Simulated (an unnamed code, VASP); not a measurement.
**Al3GaN4 in VASP and in the unnamed code**

The input POSCAR:

```
Al3GaN4
1.0
   -5.0380822009      0.0000000000     -0.0000609628
    0.0000000000     -3.1249488261      0.0000000000
   -0.0065935851      0.0000000000     11.8207859610
Al Ga N
6 2 8
Direct
    0.4998686913      0.5000000000      0.7636088345
    0.4998145342      0.5000000000      0.3059072060
    0.9993498262      0.5000000000      0.1537886337
    0.9994039832      0.5000000000      0.6114902622
    0.9990949302      1.0000000000      0.8388501257
    0.9990407732      1.0000000000      0.3811484973
    0.5005143733      1.0000000000      0.0765755258
    0.5005685304      1.0000000000      0.5342771542
    0.8893020881      1.0000000000      0.0766270392
    0.8893562452      1.0000000000      0.5343286676
    0.8774147570      0.5000000000      0.7635526365
    0.8773605999      0.5000000000      0.3058510080
    0.3746049106      0.5000000000      0.1564337232
    0.3746590676      0.5000000000      0.6141353516
    0.3766851563      1.0000000000      0.8362047410
    0.3766309993      1.0000000000      0.3785031126
```

INCAR.step1

```
PREC     = Accurate       # precision mode
ENCUT    = 520            # plane-wave cutoff, eV
ISMEAR   = 0              # smearing method
SIGMA    = 0.05           # smearing width, eV
LREAL    = Auto         
LASPH    = T              # aspherical terms in the spheres
NELM     = 80             # most SCF steps
NBANDS   = 56             # bands
GGA      = PE             # functional
ALGO     = Normal         # electronic algorithm
EDIFF    = 1E-4           # SCF threshold, eV
LWAVE    = T              # write WAVECAR
LCHARG   = F              # write CHGCAR
```

INCAR.step2

```
PREC     = Accurate       # precision mode
ENCUT    = 520            # plane-wave cutoff, eV
EDIFF    = 1E-6           # SCF threshold, eV
ISMEAR   = 0              # smearing method
SIGMA    = 0.05           # smearing width, eV
LREAL    = Auto         
LASPH    = T              # aspherical terms in the spheres
NELM     = 80             # most SCF steps
ALGO     = Normal         # electronic algorithm
ISIF     = 2              # what is computed and relaxed
LWAVE    = F              # write WAVECAR
LCHARG   = F              # write CHGCAR
METAGGA  = R2SCAN         # meta-GGA
LMIXTAU  = T            
NBANDS   = 56             # bands
ISTART   = 1
```

Contents of KPOINTS:

```
Automatic mesh
0
Gamma
  5 7 2
```

Input for the unnamed code:

```yaml
crystal:
  lattice:
    - [-5.0380822009, 0.0, -6.09628e-05]
    - [0.0, -3.1249488261, 0.0]
    - [-0.0065935851, 0.0, 11.820785961]
  atoms:
    - { symbol: Al, position: [0.4998686913, 0.5, 0.7636088345] }
    - { symbol: Al, position: [0.4998145342, 0.5, 0.305907206] }
    - { symbol: Al, position: [0.9993498262, 0.5, 0.1537886337] }
    - { symbol: Al, position: [0.9994039832, 0.5, 0.6114902622] }
    - { symbol: Al, position: [0.9990949302, 1.0, 0.8388501257] }
    - { symbol: Al, position: [0.9990407732, 1.0, 0.3811484973] }
    - { symbol: Ga, position: [0.5005143733, 1.0, 0.0765755258] }
    - { symbol: Ga, position: [0.5005685304, 1.0, 0.5342771542] }
    - { symbol: "N", position: [0.8893020881, 1.0, 0.0766270392] }
    - { symbol: "N", position: [0.8893562452, 1.0, 0.5343286676] }
    - { symbol: "N", position: [0.877414757, 0.5, 0.7635526365] }
    - { symbol: "N", position: [0.8773605999, 0.5, 0.305851008] }
    - { symbol: "N", position: [0.3746049106, 0.5, 0.1564337232] }
    - { symbol: "N", position: [0.3746590676, 0.5, 0.6141353516] }
    - { symbol: "N", position: [0.3766851563, 1.0, 0.836204741] }
    - { symbol: "N", position: [0.3766309993, 1.0, 0.3785031126] }
basis:
  ecutwfc: 500
kpoints:
  mp_grid: { grid: [5, 7, 2] }
hamiltonian:
  xc: r2scan
scf:
  occupations: { method: gaussian, width: 0.05 }
output:
  forces: true
  stress: true
  eigenvalues: true
```

Alike in both runs: task single point; functional r2SCAN; k mesh 5 × 7 × 2; occupations gaussian, width 0.05 eV; no spin polarisation.

|  | VASP | unnamed code |
| --- | --- | --- |
| version | VASP 6.6.1 | unnamed code |
| potentials or method | VASP PAW PBE potentials, release 64 (Al, Ga_d, N) | scalar-relativistic, plane waves, PAW |
| plane-wave cutoff (eV) | 520 | 500 |
| valence electrons in the cell | 84 | 84 |

|  | VASP | unnamed code | unnamed code less VASP |
| --- | --- | --- | --- |
| gap on the k mesh at the Fermi level (eV) | 2.56 | 2.55 | -0.002 |
| least direct gap on the mesh (eV) | 2.64 | 2.64 | -0.002 |
| pressure (GPa) | -4.7 | -4.7 | +0.01 |
| traceless stress, the component that is largest in VASP (GPa) | -4.71 | -4.58 | +0.123 |
| rms of the force components (eV/Å) | 0.493 | 0.500 | +0.0069 |

VASP's potentials were made for PBE, not for r2SCAN. Atom by atom the forces differ by 0.030 eV/Å (rms over components).

Run times:

|  | VASP | unnamed code |
| --- | --- | --- |
| wall time | not given | 34 s |
| run on | 1 core | 2 threads |
| processor | virtual AMD Turin | Arm Neoverse V1 |
| launch command | `mpirun -np 1 vasp_std > vasp.out` | `dft run input.yaml --threads 2 --pin off --max-ram 5120MiB --backend cpu --events-out ev --progress --plain --runs-dir out` |

Each time is that of a single run on a shared host, so it is rough. A run may also have computed things that aren't shown. The unnamed code was a development build. These times show the scale of the cost.
